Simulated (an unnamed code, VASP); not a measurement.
**Two plane-wave programs on AlRu**

```xyz
18
Lattice="4.2480 0.0000 0.0000 0.0000 5.2027 0.0000 0.0000 0.0000 23.8103" Properties=species:S:1:pos:R:3 pbc="T T T"
Ru    0.0000   -0.0830    7.1090
Ru    2.1240    3.5495    8.1422
Ru    0.0000    1.7425    9.4810
Ru    2.1240    0.0285   10.7057
Ru    0.0000    3.4685   11.9052
Ru    2.1240    1.7058   13.1046
Ru    0.0000   -0.0083   14.3293
Ru    2.1240    3.3874   15.6682
Ru    0.0000    1.8173   16.7014
Al    0.0000    2.5040    7.0995
Al    2.1240    0.9313    8.2434
Al    0.0000    4.3411    9.4940
Al    2.1240    2.6386   10.6371
Al    0.0000    0.8671   11.9052
Al    2.1240    4.2984   13.1732
Al    0.0000    2.5958   14.3164
Al    2.1240    0.8030   15.5669
Al    0.0000    4.4329   16.7109
```

Alike in both runs: functional PBE; k mesh 7 × 5 × 1; occupations methfessel-paxton of order 1, width 0.1 eV; no spin polarisation.

The unnamed code relaxed the structure, and its values are those at the end. VASP's run is a single point on that final structure, the one shown.

|  | VASP | unnamed code |
| --- | --- | --- |
| version | VASP 6.6.1 | unnamed code |
| potentials or method | VASP PAW PBE potentials, release 64 (Ru_pv, Al) | scalar-relativistic, plane waves, PAW |
| plane-wave cutoff (eV) | 400 | 420 |
| valence electrons in the cell | 153 | 171 |

VASP gave:

```
gap on the k mesh at the Fermi level (eV) : none
rms of the force components (eV/Å)        : 0.016
```

Which values does the unnamed code return?

gap on the k mesh at the Fermi level (eV): none; rms of the force components (eV/Å): 0.017.

A gap of «none» marks a metal or a gap that the smearing closes. VASP's potentials hold 153 valence electrons a cell and the unnamed code's 171, so a difference there can come from the potentials and not from the codes.

How long it took:

|  | unnamed code | VASP |
| --- | --- | --- |
| wall time | 120 s | not given |
| run on | 4 threads | 1 core |
| processor | AMD EPYC 7R43 (Zen 3) | virtual AMD Turin |
| launch command | `dft run input.yaml --threads 4 --pin off --max-ram 10240MiB --backend cpu --events-out ev --progress --plain --runs-dir out` | `mpirun -np 1 vasp_std > vasp.out` |

Each run was timed once on a shared host, so it is rough. The unnamed code's time covers its whole relaxation, of 4 steps. The unnamed code was a development build. These times show the scale of the cost.
